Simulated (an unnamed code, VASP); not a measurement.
# BAs in VASP and in the unnamed code

POSCAR

```
BAs
1.0
   -0.0190848227      2.3967014574      2.3967014574
    2.3967014574     -0.0190848227      2.3967014574
    2.3967014574      2.3967014574     -0.0190848227
B As
1 1
Direct
   -0.0003075408     -0.0003075408     -0.0003075408
    0.2503075408      0.2503075408      0.2503075408
```

The input INCAR.step1:

```
  ALGO = Normal
  EDIFF = 1E-4
  ENCUT = 520
  GGA = PE
  ISMEAR = 0
  LASPH = T
  LCHARG = F
  LREAL = F
  LWAVE = T
  NBANDS = 11
  NELM = 100
  PREC = Accurate
  SIGMA = 0.01
```

Contents of INCAR.step2:

```
  ALGO = Normal
  EDIFF = 1E-6
  ENCUT = 520
  ISIF = 2
  ISMEAR = 0
  ISTART = 1
  LASPH = T
  LCHARG = F
  LMIXTAU = T
  LREAL = F
  LWAVE = F
  METAGGA = R2SCAN
  NBANDS = 11
  NELM = 100
  PREC = Accurate
  SIGMA = 0.01
```

KPOINTS

```
k-points
0
Gamma
  10 10 10
```

Input for the unnamed code:

```yaml
crystal:
  lattice:
    - [-0.0190848227, 2.3967014574, 2.3967014574]
    - [2.3967014574, -0.0190848227, 2.3967014574]
    - [2.3967014574, 2.3967014574, -0.0190848227]
  atoms:
    - { symbol: B, position: [-0.0003075408, -0.0003075408, -0.0003075408] }
    - { symbol: As, position: [0.2503075408, 0.2503075408, 0.2503075408] }
kpoints:
  mp_grid: { grid: [10, 10, 10] }
  band_path:
    path:
      - [0.0, 0.0, 0.0]
      - [-0.5, -0.5, 0.0]
      - [-0.375, -0.375, 0.25]
      - [-0.375, 0.0, 0.375]
      - [0.0, 0.0, 0.5]
      - [-0.5, -0.25, 0.25]
      - [0.001302, 0.39974, 0.39974]
    npoints: 1
hamiltonian:
  xc: r2scan
scf:
  occupations: { method: fixed }
  n_extra_bands: 4
output:
  forces: true
  stress: true
  eigenvalues: true
```

Change from the starting cell: epitaxial_111 strain +1.0%.

Alike in both runs: task single point; functional r2SCAN; k mesh 10 × 10 × 10; no spin polarisation.

|  | VASP | unnamed code |
| --- | --- | --- |
| version | VASP 6.6.1 | unnamed code |
| potentials or method | VASP PAW PBE potentials, release 64 (B, As) | plane waves, PAW |
| plane-wave cutoff (eV) | 520 | 500 |
| occupations | gaussian, width 0.01 eV | fixed |
| valence electrons in the cell | 8 | 18 |

VASP gave:

* gap on the k mesh at the Fermi level (eV): 1.33
* pressure (GPa): -2.2
* traceless stress, the component that is largest in VASP (GPa): 1.21

Estimate the unnamed code's values.

gap on the k mesh at the Fermi level (eV): 1.33; pressure (GPa): -2.4; traceless stress, the component that is largest in VASP (GPa): 1.20.

VASP's potentials were made for PBE, not for r2SCAN. VASP's potentials hold 8 valence electrons a cell and the unnamed code's 18, so a difference there can come from the potentials and not from the codes.

How long it took:

|  | VASP | unnamed code |
| --- | --- | --- |
| wall time | not given | 3.7 s |
| run on | 1 core | 2 threads |
| processor | Intel Xeon 6975P-C (Granite Rapids) | AMD EPYC 7R13 (Zen 3) |
| launch command | `mpirun -np 1 vasp_std > vasp.out` | `dft run input.yaml --threads 2 --pin off --max-ram 29491MiB --backend cpu --events-out ev --progress --plain --runs-dir out` |

Each time is that of a single run on a shared host, so it is rough. A time includes anything else that the run computed. The unnamed code was a development build. These times show the scale of the cost.
